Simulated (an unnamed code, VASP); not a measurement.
Al3Cu in VASP and in the unnamed code

```
Al Cu
1.0
     3.84833    0.00000    0.00000
     0.00000    4.13127    0.00000
     0.00000    0.00000    3.58504
Al Cu
3 1
Direct
  0.00000 0.50000 0.50000
  0.50000 0.00000 0.50000
  0.50000 0.50000 0.00000
  0.00000 0.00000 0.00000
```

Change from the starting cell: strain +e along x and -e along y -0.0367, strain +e along z and -e/2 along x and y -0.0700.

Alike in both runs: task single point; functional LDA; k mesh 10 × 10 × 10; occupations gaussian, width 0.15 eV; no spin polarisation.

|  | VASP | unnamed code |
| --- | --- | --- |
| version | VASP 6.6.1 | unnamed code |
| potentials or method | VASP PAW LDA potentials, release 64 (Al, Cu), cutoff 520 eV | scalar-relativistic, plane waves, PAW |
| valence electrons in the cell | 20 | 28 |

```csv
,VASP,unnamed code,unnamed code less VASP
gap on the k mesh at the Fermi level (eV),none,none,-
pressure (GPa),1.6,1.2,-0.36
"traceless stress, the component that is largest in VASP (GPa)",-6.74,-6.71,+0.028
```

LDA's correlation is that of Perdew and Zunger in VASP and of Perdew and Wang (1992) in the unnamed code. A gap of «none» marks a metal or a gap that the smearing closes. VASP's potentials hold 20 valence electrons a cell and the unnamed code's 28, so a difference there can come from the potentials and not from the codes.

Time and hardware:

|  | VASP | unnamed code |
| --- | --- | --- |
| wall time | not given | 22 s |
| run on | 1 core | 2 threads |
| processor | Intel Xeon 6975P-C | Arm Neoverse N1 |
| launch command | `mpirun -np 1 vasp_std > vasp.out` | `dft run input.yaml --threads 2 --pin off --max-ram 4096MiB --backend cpu --events-out ev --progress --plain --runs-dir out` |

Each run was timed once on a host shared with other jobs, which can slow it. A time includes anything else that the run computed. The unnamed code was a development build.
